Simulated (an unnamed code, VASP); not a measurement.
InP2 in VASP and in the unnamed code

Contents of INCAR:

```
  PREC = Accurate
  ENCUT = 600
  EDIFF = 1E-6
  ISMEAR = 0
  SIGMA = 0.1
  LREAL = False
  LASPH = True
  NELM = 80
  ALGO = Normal
  ISIF = 3
  LWAVE = False
  LCHARG = False
  GGA = PE
  IBRION = 2
  NSW = 90
  EDIFFG = -0.04
```

File KPOINTS:

```
Automatic mesh
0
Gamma
  6 6 4
```

POSCAR

```
InP2
1.0
    3.4175488100      0.0000000000      0.0000000000
   -1.7087744100      2.9596840900      0.0000000000
    0.0000000000      0.0000000000      5.3873638200
In P
1 2
Direct
    0.0000000000      0.0000000000      0.0000000000
    0.6666666700      0.3333333300      0.7249647000
    0.6666666700      0.3333333300      0.2750353000
```

Input for the unnamed code:

```yaml
crystal:
  lattice:
    - [3.41754881, 0.0, 0.0]
    - [-1.70877441, 2.95968409, 0.0]
    - [0.0, 0.0, 5.38736382]
  atoms:
    - { symbol: In, position: [0.0, 0.0, 0.0] }
    - { symbol: P, position: [0.66666667, 0.33333333, 0.7249647] }
    - { symbol: P, position: [0.66666667, 0.33333333, 0.2750353] }
basis:
  ecutwfc: 420
kpoints:
  mp_grid: { grid: [6, 6, 4] }
hamiltonian:
  xc: pbe
scf:
  occupations: { method: gaussian, width: 0.1 }
  lower_state_search: "off"
output:
  forces: true
  stress: true
  eigenvalues: true
relax:
  adjacent_minimum: "off"
  f_tol: 0.04
  max_steps: 70
  cell: { stress_tol: 0.4 }
```

Alike in both runs: task relaxation of cell and atoms; functional PBE; k mesh 6 × 6 × 4; occupations gaussian, width 0.1 eV; no spin polarisation.

|  | VASP | unnamed code |
| --- | --- | --- |
| version | VASP 6.6.1 | unnamed code |
| potentials or method | VASP PAW PBE potentials, release 64 (In_d, P), cutoff 600 eV | scalar-relativistic, plane waves, PAW |
| valence electrons in the cell | 23 | 23 |

|  | VASP | unnamed code | unnamed code less VASP |
| --- | --- | --- | --- |
| gap on the k mesh at the Fermi level, each at its own relaxed structure (eV) | none | none | - |
| relaxed volume (Å³/atom) | 23.32 | 23.27 | -0.051 |
| relaxed cell length with the largest relative difference (Å) | 3.979 | 3.974 | -0.0048 |

A gap of «none» marks a metal or a gap that the smearing closes.

Noted on VASP's run: the volume moved by over 15 %.

Run times:

|  | VASP | unnamed code |
| --- | --- | --- |
| wall time | not given | 22 s |
| run on | 1 core | 1 thread |
| processor | Intel Xeon 8259CL | Intel Xeon Platinum 8259CL (Skylake/Cascade Lake) |
| launch command | `mpirun -np 1 vasp_std > vasp.out` | `dft run input.yaml --threads 1 --pin off --max-ram 2560MiB --backend cpu --events-out ev --progress --plain --runs-dir out` |

Each time is that of a single run on a shared host, so it is rough. The unnamed code's time covers its whole relaxation, of 10 steps. The unnamed code was a development build. These times show the scale of the cost.
